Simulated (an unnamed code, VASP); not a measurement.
## Two plane-wave programs on Si

Contents of INCAR:

```
ALGO = Normal
EDIFF = 1E-6
ENCUT = 520
ISIF = 2
ISMEAR = 0
LASPH = T
LCHARG = F
LREAL = F
LWAVE = F
NBANDS = 16
NELM = 80
PREC = Accurate
SIGMA = 0.03
```

File KPOINTS:

```
k-points
0
Gamma
  12 12 6
```

File POSCAR:

```
Si
1.0
    3.9671651941      0.0000000000      0.0000000000
   -1.9835825971      3.4356658391      0.0000000000
    0.0000000000      0.0000000000      5.7750023730
Si
4
Direct
    0.3333333333      0.6666666667      0.0391837161
    0.6666666667      0.3333333333      0.5391837161
    0.3333333333      0.6666666667      0.4608162839
    0.6666666667      0.3333333333      0.9608162839
```

Input for the unnamed code:

```yaml
crystal:
  lattice:
    - [3.9671651941, 0.0, 0.0]
    - [-1.9835825971, 3.4356658391, 0.0]
    - [0.0, 0.0, 5.775002373]
  atoms:
    - { symbol: Si, position: [0.3333333333, 0.6666666667, 0.0391837161] }
    - { symbol: Si, position: [0.6666666667, 0.3333333333, 0.5391837161] }
    - { symbol: Si, position: [0.3333333333, 0.6666666667, 0.4608162839] }
    - { symbol: Si, position: [0.6666666667, 0.3333333333, 0.9608162839] }
basis:
  ecutwfc: 420
kpoints:
  mp_grid: { grid: [12, 12, 6] }
hamiltonian:
  xc: lda
  pseudopotentials: { kind: paw, paw: { folder: soft_1 } }
scf:
  occupations: { method: gaussian, width: 0.03 }
output:
  forces: true
  stress: true
  eigenvalues: true
```

Alike in both runs: task single point; functional LDA; k mesh 12 × 12 × 6; occupations gaussian, width 0.03 eV; no spin polarisation.

|  | VASP | unnamed code |
| --- | --- | --- |
| version | VASP 6.6.1 | unnamed code |
| potentials or method | VASP PAW LDA potentials, release 64 (Si), cutoff 520 eV | scalar-relativistic, plane waves, PAW |
| valence electrons in the cell | 16 | 16 |

The unnamed code gave:

```
gap on the k mesh at the Fermi level (eV)                     : none
pressure (GPa)                                                : -1.2
traceless stress, the component that is largest in VASP (GPa) : 6.03
rms of the force components (eV/Å)                            : 0.746
```

Question: What did VASP give for the same quantities?

Answer: gap on the k mesh at the Fermi level (eV): none; pressure (GPa): -1.1; traceless stress, the component that is largest in VASP (GPa): 6.09; rms of the force components (eV/Å): 0.745.

LDA's correlation is that of Perdew and Zunger in VASP and of Perdew and Wang (1992) in the unnamed code. Atom by atom the forces differ by 0.001 eV/Å (rms over components). A gap of «none» marks a metal or a gap that the smearing closes.

Cost of the runs:

|  | unnamed code | VASP |
| --- | --- | --- |
| wall time | 3.7 s | not given |
| run on | 2 threads | 1 core |
| processor | Arm Neoverse N1 | Intel Xeon Platinum 8488C (Sapphire Rapids) |
| launch command | `dft run input.yaml --threads 2 --pin off --max-ram 4096MiB --backend cpu --events-out ev --progress --plain --runs-dir out` | `mpirun -np 1 vasp_std > vasp.out` |

Each time is that of a single run on a shared host, so it is rough. A run may also have computed things that aren't shown. The unnamed code was a development build. These times show the scale of the cost.
